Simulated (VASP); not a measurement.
# LiZr2Mo (P6/mmm) in VASP: a series of runs

The runs below take LiZr2Mo through single point, with PBE.

Program: VASP 6.6.1. These are calculated values, not measurements. Logs are shortened: lines on timing, memory, paths and dates and some standing lists are left out, and cuts for length are marked.

**1. The cell of the first run**

Symmetry: P6/mmm, No. 191, hexagonal system. Conventional cell: a = 4.004 Å, b = 4.004 Å, c = 5.143 Å, α = 90.00°, β = 90.00°, γ = 120.00°. Within 3.1 Å of Li (site symmetry 6/mmm) lie 6 Zr at 2.31 Å and 2 Mo at 2.57 Å. Within 3.1 Å of Zr (site symmetry -6m2) lie 3 Zr at 2.31 Å and 3 Li at 2.31 Å. Mo (site symmetry 6/mmm) has 2 Li at 2.57 Å and 12 Zr at 3.46 Å within 3.5 Å.

The cell was generated, and may not be a known phase.

**2. Single point, PBE**

INCAR

```
SYSTEM = LiZr2Mo
ALGO = Normal ; EDIFF = 1E-6
ENCUT = 750 ; GGA = PE
GGA_COMPAT = .False. ; ISIF = 2
ISMEAR = 0 ; LASPH = .True.
LCHARG = .False. ; LREAL = .False.
LWAVE = .False. ; NBANDS = 28
NELM = 120 ; PREC = Accurate
SIGMA = 0.1
```

KPOINTS

```
k-points
0
Gamma
  6 6 4
  0 0 0
```

POSCAR

```
LiZr2Mo
1.0
    4.0036600900      0.0000000000      0.0000000000
   -2.0018300500      3.4672713500      0.0000000000
    0.0000000000      0.0000000000      5.1430649400
Li Zr Mo
1 2 1
Direct
    0.0000000000      0.0000000000      0.0000000000
    0.3333333300      0.6666666700      0.0000000000
    0.6666666700      0.3333333300      0.0000000000
    0.0000000000      0.0000000000      0.5000000000
```

Potentials or basis: VASP PAW PBE potentials, release 64 (Li_sv, Zr_sv, Mo_sv).

Started as:

```bash
cat potpaw_PBE.64/Li_sv/POTCAR potpaw_PBE.64/Zr_sv/POTCAR potpaw_PBE.64/Mo_sv/POTCAR > POTCAR
mpirun -np 1 vasp_std > vasp.out
```

OUTCAR:

```text
SYSTEM = LiZr2Mo
   EDIFF = 1E-6
   ENCUT = 750
   GGA = PE
   ISIF = 2
   ISMEAR = 0
   LASPH = .True.
   LREAL = .False.
   NELM = 120
   PREC = Accurate

 ion  position               nearest neighbor table
   1  0.000  0.000  0.000-   2 2.31   3 2.31   3 2.31   2 2.31   3 2.31   2 2.31   4 2.57   4 2.57

   2  0.333  0.667  0.000-   3 2.31   1 2.31   3 2.31   1 2.31   1 2.31   3 2.31   4 3.46   4 3.46
                             4 3.46   4 3.46   4 3.46   4 3.46
   3  0.667  0.333  0.000-   2 2.31   1 2.31   2 2.31   1 2.31   1 2.31   2 2.31   4 3.46   4 3.46
                             4 3.46   4 3.46   4 3.46   4 3.46
   4  0.000  0.000  0.500-   1 2.57   1 2.57   3 3.46   2 3.46   2 3.46   3 3.46   3 3.46   3 3.46
                             2 3.46   2 3.46   3 3.46   3 3.46   2 3.46   2 3.46

  LATTYP: Found a hexagonal cell.
 ALAT       =     4.0036600900
 C/A-ratio  =     1.2845908055

  Lattice vectors:

 A1 = (   4.0036600900,   0.0000000000,   0.0000000000)
 A2 = (  -2.0018300500,   3.4672713500,   0.0000000000)
 A3 = (   0.0000000000,   0.0000000000,   5.1430649400)

Analysis of symmetry for initial positions (statically):
=====================================================================
 Subroutine PRICEL returns:
 Original cell was already a primitive cell.

 Routine SETGRP: Setting up the symmetry group for a
 hexagonal supercell.

 Subroutine GETGRP returns: Found 24 space group operations
 (whereof 24 operations were pure point group operations)
 out of a pool of 24 trial point group operations.

The static configuration has the point symmetry D_6h.

Analysis of symmetry for dynamics (positions and initial velocities):
=====================================================================
 Subroutine PRICEL returns:
 Original cell was already a primitive cell.

 Routine SETGRP: Setting up the symmetry group for a
 hexagonal supercell.

 Subroutine GETGRP returns: Found 24 space group operations
 (whereof 24 operations were pure point group operations)
 out of a pool of 24 trial point group operations.

The dynamic configuration has the point symmetry D_6h.

 Subroutine INISYM returns: Found 24 space group operations
 (whereof 24 operations are pure point group operations),
 and found     1 'primitive' translations

----------------------------------------------------------------------------------------

                                     Primitive cell

  volume of cell :      71.3949

  direct lattice vectors                    reciprocal lattice vectors
     4.003660090  0.000000000  0.000000000     0.249771454  0.144205616  0.000000000
    -2.001830050  3.467271350  0.000000000     0.000000000  0.288411232  0.000000000
     0.000000000  0.000000000  5.143064940     0.000000000  0.000000000  0.194436588

  length of vectors
     4.003660090  4.003660096  5.143064940     0.288411232  0.288411232  0.194436588

  position of ions in fractional coordinates (direct lattice)
     0.000000000  0.000000000  0.000000000
     0.333333330  0.666666670  0.000000000
     0.666666670  0.333333330  0.000000000
     0.000000000  0.000000000  0.500000000

  ion indices of the primitive-cell ions
   primitive index   ion index
                 1           1
                 2           2
                 3           3
                 4           4

----------------------------------------------------------------------------------------

 KPOINTS: k-points

Automatic generation of k-mesh.
 Grid dimensions read from file:
 generate k-points for:    6    6    4

 Generating k-lattice:

  Cartesian coordinates                     Fractional coordinates (reciprocal lattice)
     0.041628576  0.024034269  0.000000000     0.166666667  0.000000000  0.000000000
     0.000000000  0.048068539  0.000000000     0.000000000  0.166666667  0.000000000
     0.000000000  0.000000000  0.048609147     0.000000000  0.000000000  0.250000000

  Length of vectors
     0.048068539  0.048068539  0.048609147

  Shift w.r.t. Gamma in fractional coordinates (k-lattice)
     0.000000000  0.000000000  0.000000000

 Subroutine IBZKPT returns following result:
 ===========================================

 Found     21 irreducible k-points:

 Following reciprocal coordinates:
            Coordinates               Weight
  0.000000  0.000000  0.000000      1.000000
  0.166667  0.000000  0.000000      6.000000
  0.333333  0.000000  0.000000      6.000000
  0.500000  0.000000  0.000000      3.000000
  0.166667  0.166667  0.000000      6.000000
  0.333333  0.166667  0.000000     12.000000
[... 13 lines left out ...]
  0.333333  0.166667  0.500000     12.000000
  0.333333  0.333333  0.500000      2.000000
   k-points           NKPTS =     21   k-points in BZ     NKDIM =     21   number of bands    NBANDS=     28
   number of dos      NEDOS =    301   number of ions     NIONS =      4
   total plane-waves  NPLWV =  62208
   dimension x,y,z NGX =    36 NGY =   36 NGZ =   48
   dimension x,y,z NGXF=    72 NGYF=   72 NGZF=   96
   ions per type =               1   2   1
   NGX,Y,Z   is equivalent  to a cutoff of  14.95, 14.95, 15.52 a.u.
   NGXF,Y,Z  is equivalent  to a cutoff of  29.90, 29.90, 31.03 a.u.
 SYSTEM =  LiZr2Mo
   PREC   = accura    normal or accurate (medium, high low for compatibility)
   ISTART =      0    job   : 0-new  1-cont  2-samecut
   ICHARG =      2    charge: 1-file 2-atom 10-const
   ISPIN  =      1    spin polarized calculation?
   LNONCOLLINEAR =      F non collinear calculations
   LSORBIT =      F    spin-orbit coupling
   LASPH  =      T    aspherical Exc in radial PAW
   ENCUT  =  750.0 eV  55.12 Ry    7.42 a.u.   8.94  8.94 11.48*2*pi/ulx,y,z
   NELM   =    120;   NELMIN=  2; NELMDL= -5     # of ELM steps
   EDIFF  = 0.1E-05   stopping-criterion for ELM
   LREAL  =      F    real-space projection
   EDIFFG = 0.1E-04   stopping-criterion for IOM
   NSW    =      0    number of steps for IOM
   IBRION =     -1    ionic relax: 0-MD 1-quasi-New 2-CG
   NFREE  =      0    steps in history (QN), initial steepest desc. (CG)
   ISIF   =      2    stress and relaxation
   ISYM   =      2    0-nonsym 1-usesym 2-fastsym
   POTIM  = 0.5000    time-step for ionic-motion
   TEBEG  =    0.0;   TEEND  =   0.0 temperature during run
   PSTRESS=    0.0 pullay stress
   NELECT =      41.0000    total number of electrons
   NUPDOWN=      -1.0000    fix difference up-down
   EMIN   =  10.00;   EMAX   =-10.00  energy-range for DOS
   EFERMI =   0.00;   METHOD = LEGACY
   ISMEAR =     0;   SIGMA  =   0.10  broadening in eV -4-tet -1-fermi 0-gaus
   EFERMI_NEDOS =   21; number of points for ismear=-14 and -15
   IALGO  =     38    algorithm
   IMIX   =      4    mixing-type and parameters
     AMIX     =   0.40;   BMIX     =  1.00
     AMIX_MAG =   1.60;   BMIX_MAG =  1.00
  volume/ion in A,a.u.               =      17.85       120.45
  Fermi-wavevector in a.u.,A,eV,Ry     =   1.360757  2.571457 25.193342  1.851658
  Thomas-Fermi vector in A             =   2.487391
   LORBIT       =      0    0 simple, 1 ext, 2 COOP (PROOUT), +10 PAW based schemes
   GGA     = PE    functional components
   LHFCALC =     F    Hartree Fock is set to
   AEXX    =    0.0000 exact exchange contribution
   IVDW    =     0    specifies the selected vdW correction
   LEPSILON=     F    determine dielectric tensor
   LRPA    =     F    only Hartree local field effects (RPA)
 non-spin polarized calculation
 Gauss-broadening in eV      SIGMA  =   0.10
  energy-cutoff  :      750.00
  volume of cell :       71.39
 maximum number of plane-waves:      3354
 NGX is ok and might be reduce to    36

 number of electron      41.0000000 magnetization

 Free energy of the ion-electron system (eV)
  ---------------------------------------------------
  ext. energy  EPLUGINS =         0.00000000
  ---------------------------------------------------
  free energy    TOTEN  =       -20.44523461 eV

  energy without entropy =      -20.43146037  energy(sigma->0) =      -20.43834749

 E-fermi :   8.0296     XC(G=0): -11.1526

 val. band max:        7.9728289352   @ k =   0.1667   0.1667   0.5000
 cond. band min:       8.0603017053   @ k =   0.1667   0.0000   0.0000
 fundamental gap:      0.0874727701
 Fermi energy:         8.0295794048

 k-point     1 :       0.0000    0.0000    0.0000
  band No.  band energies     occupation
      1     -53.0632      2.00000
      2     -40.8764      2.00000
      3     -38.9246      2.00000
      4     -37.2618      2.00000
      5     -27.0937      2.00000
      6     -27.0937      2.00000
[... 20 lines left out ...]
     27      11.5538      0.00000
     28      12.8685      0.00000

 k-point     2 :       0.1667    0.0000    0.0000
  band No.  band energies     occupation
      1     -53.0630      2.00000
      2     -40.7710      2.00000
      3     -39.0555      2.00000
      4     -37.2742      2.00000
      5     -27.0987      2.00000
      6     -27.0951      2.00000
[... 20 lines left out ...]
     27      12.1237      0.00000
     28      12.7661      0.00000

 k-point     3 :       0.3333    0.0000    0.0000
  band No.  band energies     occupation
      1     -53.0625      2.00000
      2     -40.4927      2.00000
      3     -39.3826      2.00000
      4     -37.3010      2.00000
      5     -27.1086      2.00000
      6     -27.0978      2.00000
[... 20 lines left out ...]
     27      12.4540      0.00000
     28      12.7280      0.00000

 k-point     4 :       0.5000    0.0000    0.0000
  band No.  band energies     occupation
      1     -53.0622      2.00000
      2     -40.2605      2.00000
      3     -39.6384      2.00000
      4     -37.3152      2.00000
      5     -27.1135      2.00000
      6     -27.0992      2.00000
[... 485 lines left out ...]
     27      12.2722      0.00000
     28      12.8916      0.00000

 k-point    20 :       0.3333    0.1667    0.5000
  band No.  band energies     occupation
      1     -53.0621      2.00000
      2     -40.2653      2.00000
      3     -39.6310      2.00000
      4     -37.3195      2.00000
      5     -27.1117      2.00000
      6     -27.1015      2.00000
[... 20 lines left out ...]
     27      11.9977      0.00000
     28      13.0500      0.00000

 k-point    21 :       0.3333    0.3333    0.5000
  band No.  band energies     occupation
      1     -53.0620      2.00000
      2     -39.9523      2.00000
      3     -39.9523      2.00000
      4     -37.3306      2.00000
      5     -27.1082      2.00000
      6     -27.1082      2.00000
[... 20 lines left out ...]
     27      12.3186      0.00000
     28      12.5931      0.00000

------------------------ aborting loop because EDIFF is reached ----------------------------------------

  FORCE on cell =-STRESS in cart. coord.  units (eV):
  Direction    XX          YY          ZZ          XY          YZ          ZX
  --------------------------------------------------------------------------------------
  -------------------------------------------------------------------------------------
  Total       19.0359387     19.0359388    -10.7309398     -0.0000000      0.0000000      0.0000000
  in kB      427.1868173    427.1868183   -240.8137619     -0.0000006      0.0000000      0.0000000
  external PRESSURE =     204.5199579 kB  Pullay stress =       0.0000000 kB

 VOLUME and BASIS-vectors are now :
 -----------------------------------------------------------------------------
  energy-cutoff  :      750.00
  volume of cell :       71.39
      direct lattice vectors                 reciprocal lattice vectors
     4.003660090  0.000000000  0.000000000     0.249771454  0.144205616  0.000000000
    -2.001830050  3.467271350  0.000000000     0.000000000  0.288411232  0.000000000
     0.000000000  0.000000000  5.143064940     0.000000000  0.000000000  0.194436588

 POSITION                                       TOTAL-FORCE (eV/Angst)
 -----------------------------------------------------------------------------------
      0.00000      0.00000      0.00000         0.000000      0.000000      0.000000
     -0.00000      2.31151      0.00000         0.000000     -0.000000      0.000000
      2.00183      1.15576      0.00000        -0.000000      0.000000      0.000000
      0.00000      0.00000      2.57153         0.000000      0.000000      0.000000
 -----------------------------------------------------------------------------------
    total drift:                                0.000000     -0.000000     -0.000000

  FREE ENERGIE OF THE ION-ELECTRON SYSTEM (eV)
  ---------------------------------------------------
  free  energy   TOTEN  =       -20.4452346084 eV

  energy  without entropy=      -20.4314603737  energy(sigma->0) =      -20.43834749
```

Run time: 65 s. Hardware: 1 thread of Intel Xeon 8481C, shared host; peak memory 0.27 GiB.

Results:

```yaml
Free_energy: -20.4452 eV
Pressure: 20.5 GPa
Band_gap_on_the_k_mesh: zero (an odd number of electrons rules out a gap without spin polarisation)
```

Stress tensor (GPa, compression positive):
```
 42.72   0.00   0.00
  0.00  42.72   0.00
  0.00   0.00 -24.08
```

Caveat: the stress differs along the axes, from -24 to 43 GPa.

[end of part 1 of 2]

The gap in the log of VASP goes by the Fermi energy; the results here count the filled bands.